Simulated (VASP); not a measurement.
**Cr2GeN2: single point with PBE**

Cr2GeN2:

```
CELL_PARAMETERS angstrom
2.03463 1.17469 3.75953
-2.03463 1.17469 3.75953
0.00000 -2.34939 3.75953
ATOMIC_POSITIONS crystal
Cr 0.72620 0.72620 0.72620
Cr 0.27380 0.27380 0.27380
Ge 0.50000 0.50000 0.50000
N 0.88467 0.88467 0.88467
N 0.11533 0.11533 0.11533
```

The cell was generated, and may not be a known phase.

* Program: VASP 6.6.1
* Task: single point
* Functional: PBE
* Potentials or basis: VASP PAW PBE potentials, release 64 (Cr_pv, Ge_d, N)
* Cutoff: 600 eV
* k mesh: 12 × 12 × 12
* Occupations: gaussian, width 0.1 eV
* Spin: no spin polarisation
* Dipole correction: no
* Further INCAR settings: ALGO = Normal; EDIFF = 1e-06; NBANDS = 32

* Pressure: 0.0 GPa
* Largest force: 0.078 eV/Å
* Band gap on the k mesh: zero (bands 24 and 25 overlap by 1.28 eV)

Forces on the atoms (eV/Å):
```
Cr   0.000  0.000 -0.067
Cr   0.000  0.000  0.067
Ge   0.000  0.000  0.000
N    0.000  0.000  0.078
N    0.000  0.000 -0.078
```

Stress tensor (GPa, compression positive):
```
-0.28  0.00  0.00
 0.00 -0.28  0.00
 0.00  0.00  0.50
```

Levels at points of the mesh, in eV from the Fermi level:
```
           k point  band 20  band 21  band 22  band 23  band 24  band 25  band 26  band 27  band 28  band 29
(0.00, 0.00, 0.00)    -2.27    -2.01    -0.17    -0.17     0.61     0.61     0.81     0.81     1.54     1.54
(0.50, 0.00, 0.00)    -1.97    -1.79    -1.08    -1.06    -0.65    -0.44     1.02     1.09     1.17     2.19
(0.50, 0.50, 0.00)    -1.69    -1.66    -1.55    -0.43    -0.07     0.51     0.84     1.04     1.26     1.44
(0.50, 0.50, 0.50)    -2.90    -1.33    -1.33    -1.11    -1.11    -0.52     1.62     1.62     1.88     2.36
```

Run time: 11 min on 1 thread of Oxide Virtual Turin-like Processor (shared host), peak memory 0.45 GiB.

Caveat: the run has no spin polarisation. With open d or f shells a metallic result of PBE can be an artefact of self-interaction; +U or a hybrid may open a gap.
